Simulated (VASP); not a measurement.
# C (C2) in VASP: single point with r2SCAN

Aim: the single point of C with r2SCAN.

All numbers are computed with VASP 6.6.1; they aren't measurements. Logs are shortened: lines on timing, memory, paths and dates and some standing lists are left out, and cuts for length are marked.

## 1. The cell of the first run

The structure is monoclinic, space group C2 (No. 5). The conventional cell has a = 2.510 Å, b = 4.347 Å, c = 16.563 Å, α = 90.00°, β = 90.87°, γ = 90.00°. C (site symmetry 1) has 4 C at 1.54 Å within 2.1 Å. Within 2.1 Å of C (site symmetry 1) lie 4 C at 1.54 Å. Within 2.1 Å of C (site symmetry 1) lie 4 C at 1.54 Å. C (site symmetry 1) has 4 C at 1.54 Å within 2.1 Å. C (site symmetry 1) has 4 C at 1.54 to 1.57 Å within 2.1 Å. Within 2.1 Å of C (site symmetry 1) lie 4 C at 1.54 to 1.57 Å. C (site symmetry 1) has 4 C at 1.54 to 1.59 Å within 2.1 Å. C (site symmetry 1) has 4 C at 1.54 to 1.57 Å within 2.1 Å.

## 2. Single point, r2SCAN (the part above a cut slid along it)

Contents of POSCAR:

```
C
1.0
   -2.5098396889      0.0000000000      0.0000000000
   -1.2549198445     -2.1735849300      0.0000000000
   -0.2509839689      0.0000000000     16.5606492275
C
16
Direct
   -0.0671466738      0.0000000000      0.6714667384
   -0.0171466738      0.0000000000      0.1714667384
   -0.0921466738      1.0000000000      0.9214667384
   -0.0421466738      1.0000000000      0.4214667384
   -0.0828533262      0.0000000000      0.8285332616
   -0.0328533262      0.0000000000      0.3285332616
   -0.0078533262      1.0000000000      0.0785332616
   -0.0578533262      1.0000000000      0.5785332616
    0.2630585228      0.3333333333      0.7027481051
    0.3130585228      0.3333333333      0.2027481051
    0.5713918562      0.6666666667      0.9527481051
    0.6213918562      0.6666666667      0.4527481051
    0.2536081438      0.3333333333      0.7972518949
    0.3036081438      0.3333333333      0.2972518949
    0.6619414772      0.6666666667      0.0472518949
    0.6119414772      0.6666666667      0.5472518949
```

Contents of INCAR.step1:

```
PREC = Accurate
ENCUT = 520
ISMEAR = 0
SIGMA = 0.05
LREAL = Auto
LASPH = True
NELM = 80
NBANDS = 46
GGA = PE
ALGO = Normal
EDIFF = 1E-4
LWAVE = True
LCHARG = False
```

Contents of INCAR.step2:

```
PREC = Accurate
ENCUT = 520
EDIFF = 1E-6
ISMEAR = 0
SIGMA = 0.05
LREAL = Auto
LASPH = True
NELM = 80
ALGO = Normal
ISIF = 2
LWAVE = False
LCHARG = True
METAGGA = R2SCAN
LMIXTAU = True
LELF = True
LVHAR = True
NBANDS = 46
ISTART = 1
```

Contents of KPOINTS:

```
Automatic mesh
0
Gamma
  10 10 2
```

Potentials or basis: VASP PAW PBE potentials, release 64 (C).

The run is started by

```bash
$ cat potpaw_PBE.64/C/POTCAR > POTCAR
$ cp INCAR.step1 INCAR
$ mpirun -np 1 vasp_std > vasp.out
$ cp INCAR.step2 INCAR
$ mpirun -np 1 vasp_std > vasp.out
```

OUTCAR:

```text
PREC = Accurate
   ENCUT = 520
   EDIFF = 1E-6
   ISMEAR = 0
   LREAL = Auto
   LASPH = True
   NELM = 80
   ISIF = 2
   METAGGA = R2SCAN
   ISTART = 1

 ion  position               nearest neighbor table
   1  0.933  0.000  0.671-   9 1.54   9 1.54   9 1.54   8 1.54
   2  0.983  0.000  0.171-  10 1.54  10 1.54  10 1.54   7 1.54
   3  0.908  0.000  0.921-  11 1.54  11 1.54  11 1.54   5 1.54
   4  0.958  0.000  0.421-  12 1.54  12 1.54  12 1.54   6 1.54
   5  0.917  0.000  0.829-  13 1.54  13 1.54  13 1.54   3 1.54
   6  0.967  0.000  0.329-  14 1.54  14 1.54  14 1.54   4 1.54
[... 8 lines left out ...]
  15  0.662  0.667  0.047-   7 1.54   7 1.54   7 1.54  11 1.59
  16  0.612  0.667  0.547-   8 1.54   8 1.54   8 1.54  12 1.57

  LATTYP: Found a base centered monoclinic cell.
 ALAT       =     2.5098396889
 B/A-ratio  =     1.7320508076
 C/A-ratio  =     6.5990473727
 COS(beta)  =    -0.0151537024

  Lattice vectors:

 A1 = (   1.2549198444,  -2.1735849300,   0.0000000000)
 A2 = (   1.2549198445,   2.1735849300,   0.0000000000)
 A3 = (  -0.2509839689,   0.0000000000,  16.5606492275)

Analysis of symmetry for initial positions (statically):
=====================================================================
 Subroutine PRICEL returns:
 Original cell was already a primitive cell.

 Routine SETGRP: Setting up the symmetry group for a
 base centered monoclinic supercell.

 Subroutine GETGRP returns: Found  2 space group operations
 (whereof  1 operations were pure point group operations)
 out of a pool of  4 trial point group operations.

The static configuration has the point symmetry C_1 .
 The point group associated with its full space group is C_2 .

Analysis of symmetry for dynamics (positions and initial velocities):
=====================================================================
 Subroutine PRICEL returns:
 Original cell was already a primitive cell.

 Routine SETGRP: Setting up the symmetry group for a
 base centered monoclinic supercell.

 Subroutine GETGRP returns: Found  2 space group operations
 (whereof  1 operations were pure point group operations)
 out of a pool of  4 trial point group operations.

The dynamic configuration has the point symmetry C_1 .
 The point group associated with its full space group is C_2 .

 Subroutine INISYM returns: Found  2 space group operations
 (whereof  1 operations are pure point group operations),
 and found     1 'primitive' translations

----------------------------------------------------------------------------------------

                                     Primitive cell

  volume of cell :      90.3441

  direct lattice vectors                    reciprocal lattice vectors
    -2.509839689  0.000000000  0.000000000    -0.398431822  0.230034720 -0.006038411
    -1.254919845 -2.173584930  0.000000000     0.000000000 -0.460069439  0.000000000
    -0.250983969  0.000000000 16.560649228     0.000000000  0.000000000  0.060384106

  length of vectors
     2.509839689  2.509839689 16.562551005     0.460109065  0.460069439  0.060384106

  position of ions in fractional coordinates (direct lattice)
     0.932853326  0.000000000  0.671466738
     0.982853326  0.000000000  0.171466738
     0.907853326  0.000000000  0.921466738
     0.957853326  0.000000000  0.421466738
     0.917146674  0.000000000  0.828533262
     0.967146674  0.000000000  0.328533262
[... 8 lines left out ...]
     0.661941477  0.666666667  0.047251895
     0.611941477  0.666666667  0.547251895

  ion indices of the primitive-cell ions
   primitive index   ion index
                 1           1
                 2           2
                 3           3
                 4           4
                 5           5
                 6           6
[... 8 lines left out ...]
                15          15
                16          16

----------------------------------------------------------------------------------------

 KPOINTS: Automatic mesh

Automatic generation of k-mesh.
 Grid dimensions read from file:
 generate k-points for:   10   10    2

 Generating k-lattice:

  Cartesian coordinates                     Fractional coordinates (reciprocal lattice)
    -0.039843182  0.023003472 -0.000603841     0.100000000  0.000000000  0.000000000
     0.000000000 -0.046006944  0.000000000     0.000000000  0.100000000  0.000000000
     0.000000000  0.000000000  0.030192053     0.000000000  0.000000000  0.500000000

  Length of vectors
     0.046010906  0.046006944  0.030192053

  Shift w.r.t. Gamma in fractional coordinates (k-lattice)
     0.000000000  0.000000000  0.000000000

 Subroutine IBZKPT returns following result:
 ===========================================

 Found     62 irreducible k-points:

 Following reciprocal coordinates:
            Coordinates               Weight
  0.000000  0.000000  0.000000      1.000000
  0.100000  0.000000  0.000000      4.000000
  0.200000  0.000000  0.000000      4.000000
  0.300000  0.000000  0.000000      4.000000
  0.400000  0.000000  0.000000      4.000000
  0.500000  0.000000  0.000000      2.000000
[... 16 lines left out ...]
  0.000000  0.300000  0.000000      2.000000
 -0.400000  0.300000 -0.000000      2.000000
 [... further k-points ...]
   k-points           NKPTS =     62   k-points in BZ     NKDIM =     62   number of bands    NBANDS=     46
   number of dos      NEDOS =    301   number of ions     NIONS =     16
   total plane-waves  NPLWV =  50400
   dimension x,y,z NGX =    20 NGY =   20 NGZ =  126
   dimension x,y,z NGXF=    40 NGYF=   40 NGZF=  252
   ions per type =              16
   NGX,Y,Z   is equivalent  to a cutoff of  13.25, 13.25, 12.65 a.u.
   NGXF,Y,Z  is equivalent  to a cutoff of  26.50, 26.50, 25.29 a.u.
 SYSTEM =  unknown system
   PREC   = accura    normal or accurate (medium, high low for compatibility)
   ISTART =      1    job   : 0-new  1-cont  2-samecut
   ICHARG =      0    charge: 1-file 2-atom 10-const
   ISPIN  =      1    spin polarized calculation?
   LNONCOLLINEAR =      F non collinear calculations
   LSORBIT =      F    spin-orbit coupling
   LASPH  =      T    aspherical Exc in radial PAW
   ENCUT  =  520.0 eV  38.22 Ry    6.18 a.u.   4.67  4.67 30.80*2*pi/ulx,y,z
   NELM   =     80;   NELMIN=  2; NELMDL=  0     # of ELM steps
   EDIFF  = 0.1E-05   stopping-criterion for ELM
   LREAL  =      T    real-space projection
   EDIFFG = 0.1E-04   stopping-criterion for IOM
   NSW    =      0    number of steps for IOM
   IBRION =     -1    ionic relax: 0-MD 1-quasi-New 2-CG
   NFREE  =      0    steps in history (QN), initial steepest desc. (CG)
   ISIF   =      2    stress and relaxation
   ISYM   =      2    0-nonsym 1-usesym 2-fastsym
   POTIM  = 0.5000    time-step for ionic-motion
   TEBEG  =    0.0;   TEEND  =   0.0 temperature during run
   PSTRESS=    0.0 pullay stress
   NELECT =      64.0000    total number of electrons
   NUPDOWN=      -1.0000    fix difference up-down
   EMIN   =  10.00;   EMAX   =-10.00  energy-range for DOS
   EFERMI =   0.00;   METHOD = LEGACY
   ISMEAR =     0;   SIGMA  =   0.05  broadening in eV -4-tet -1-fermi 0-gaus
   EFERMI_NEDOS =   21; number of points for ismear=-14 and -15
   IALGO  =     38    algorithm
   IMIX   =      4    mixing-type and parameters
     AMIX     =   0.40;   BMIX     =  1.00
     AMIX_MAG =   1.60;   BMIX_MAG =  1.00
  volume/ion in A,a.u.               =       5.65        38.10
  Fermi-wavevector in a.u.,A,eV,Ry     =   1.459379  2.757827 28.977523  2.129788
  Thomas-Fermi vector in A             =   2.575953
   LORBIT       =      0    0 simple, 1 ext, 2 COOP (PROOUT), +10 PAW based schemes
   METAGGA = R2SCAN    functional components
   LHFCALC =     F    Hartree Fock is set to
   AEXX    =    0.0000 exact exchange contribution
   IVDW    =     0    specifies the selected vdW correction
   LEPSILON=     F    determine dielectric tensor
   LRPA    =     F    only Hartree local field effects (RPA)
 non-spin polarized calculation
 Gauss-broadening in eV      SIGMA  =   0.05
  energy-cutoff  :      520.00
  volume of cell :       90.34
 maximum number of plane-waves:      2464
   NGX =  9   NGY =  9   NGZ = 61

 number of electron      63.9999998 magnetization

 Free energy of the ion-electron system (eV)
  ---------------------------------------------------
  ext. energy  EPLUGINS =         0.00000000
  ---------------------------------------------------
  free energy    TOTEN  =      -156.84930150 eV

  energy without entropy =     -156.84930150  energy(sigma->0) =     -156.84930150

 E-fermi :  10.1878     XC(G=0): -14.2820

 val. band max:        9.9734786820   @ k =   0.0000   0.0000   0.0000
 cond. band min:      14.6656160267   @ k =   0.4000   0.0000   0.0000
 fundamental gap:      4.6921373447
 Fermi energy:        10.1878380198

 k-point     1 :       0.0000    0.0000    0.0000
  band No.  band energies     occupation
      1     -12.9912      2.00000
      2     -12.5453      2.00000
      3     -12.5434      2.00000
      4     -11.2779      2.00000
      5     -11.1558      2.00000
      6      -9.0977      2.00000
[... 36 lines left out ...]
     43      17.4487      0.00000
     44      17.8600      0.00000

 k-point     2 :       0.1000    0.0000    0.0000
  band No.  band energies     occupation
      1     -12.7318      2.00000
      2     -12.2950      2.00000
      3     -12.2769      2.00000
      4     -11.0248      2.00000
      5     -10.8989      2.00000
      6      -8.8703      2.00000
[... 36 lines left out ...]
     43      17.9528      0.00000
     44      18.2726      0.00000

 k-point     3 :       0.2000    0.0000    0.0000
  band No.  band energies     occupation
      1     -11.9582      2.00000
      2     -11.5333      2.00000
      3     -11.4977      2.00000
      4     -10.2704      2.00000
      5     -10.1343      2.00000
      6      -8.1582      2.00000
[... 976 lines left out ...]
     43      18.9157      0.00000
     44      19.1521      0.00000

 k-point    24 :      -0.4000    0.3000   -0.0000
  band No.  band energies     occupation
      1      -6.5013      2.00000
      2      -6.1766      2.00000
      3      -6.0898      2.00000
      4      -5.2612      2.00000
      5      -5.0781      2.00000
      6      -4.5453      2.00000
[... 36 lines left out ...]
     43      21.3618      0.00000
     44      22.3759      0.00000

 [... further k-points ...]

 [bands above 44 left out]

------------------------ aborting loop because EDIFF is reached ----------------------------------------

  FORCE on cell =-STRESS in cart. coord.  units (eV):
  Direction    XX          YY          ZZ          XY          YZ          ZX
  --------------------------------------------------------------------------------------
  -------------------------------------------------------------------------------------
  Total        0.2694036      0.7651798      0.7405595      0.0000000      0.0000000      4.0209212
  in kB        4.7776466     13.5698203     13.1332011      0.0000000      0.0000000     71.3076613
  external PRESSURE =      10.4935560 kB  Pullay stress =       0.0000000 kB

 VOLUME and BASIS-vectors are now :
 -----------------------------------------------------------------------------
  energy-cutoff  :      520.00
  volume of cell :       90.34
      direct lattice vectors                 reciprocal lattice vectors
    -2.509839689  0.000000000  0.000000000    -0.398431822  0.230034720 -0.006038411
    -1.254919845 -2.173584930  0.000000000     0.000000000 -0.460069439  0.000000000
    -0.250983969  0.000000000 16.560649228     0.000000000  0.000000000  0.060384106

 POSITION                                       TOTAL-FORCE (eV/Angst)
 -----------------------------------------------------------------------------------
     -2.50984      0.00000     11.11993         0.002598     -0.002097     -0.005331
     -2.50984      0.00000      2.83960         0.195698     -0.010697      0.021918
     -2.50984      0.00000     15.26009         0.024953     -0.059858     -0.001090
     -2.50984      0.00000      6.97976         0.003826     -0.000287     -0.002460
     -2.50984      0.00000     13.72105        -0.195698     -0.010697     -0.021918
     -2.50984      0.00000      5.44072        -0.002598     -0.002097      0.005331
[... 8 lines left out ...]
     -2.50984     -1.44906      0.78252         1.787508      0.069728     -0.012783
     -2.50984     -1.44906      9.06285         0.004934      0.000320     -0.012494
 -----------------------------------------------------------------------------------
    total drift:                               -0.000000      0.017101      0.000000

  FREE ENERGIE OF THE ION-ELECTRON SYSTEM (eV)
  ---------------------------------------------------
  free  energy   TOTEN  =      -156.8493015012 eV

  energy  without entropy=     -156.8493015012  energy(sigma->0) =     -156.84930150
```

Wall time 20 min (1 thread of Intel Xeon Platinum 8259CL at 2.50GHz (Skylake/Cascade Lake), shared host); peak memory 0.32 GiB.

Results:

| Quantity | Value |
| --- | --- |
| Free energy | -156.8493 eV |
| Pressure | 1.0 GPa |
| Largest force | 1.789 eV/Å |
| Band gap on the k mesh | 4.69 eV |

Forces on the atoms (eV/Å):
```
C    0.003 -0.002 -0.005
C    0.196 -0.011  0.022
C    0.025 -0.060 -0.001
C    0.004  0.000 -0.002
C   -0.196 -0.011 -0.022
C   -0.003 -0.002  0.005
C   -0.025 -0.060  0.001
C   -0.004  0.000  0.002
C   -0.018  0.002  0.005
C   -0.002  0.001  0.006
C   -1.788  0.070  0.013
C   -0.005  0.000  0.012
C    0.002  0.001 -0.006
C    0.018  0.002 -0.005
C    1.788  0.070 -0.013
C    0.005  0.000 -0.012
```

Stress tensor (GPa, compression positive):
```
0.48 0.00 7.13
0.00 1.36 0.00
7.13 0.00 1.31
```

Caveat: the cell differs from its parent crystal (the part above a cut slid along it); the PAW data sets were made with another functional, which shifts forces and pressure a little.
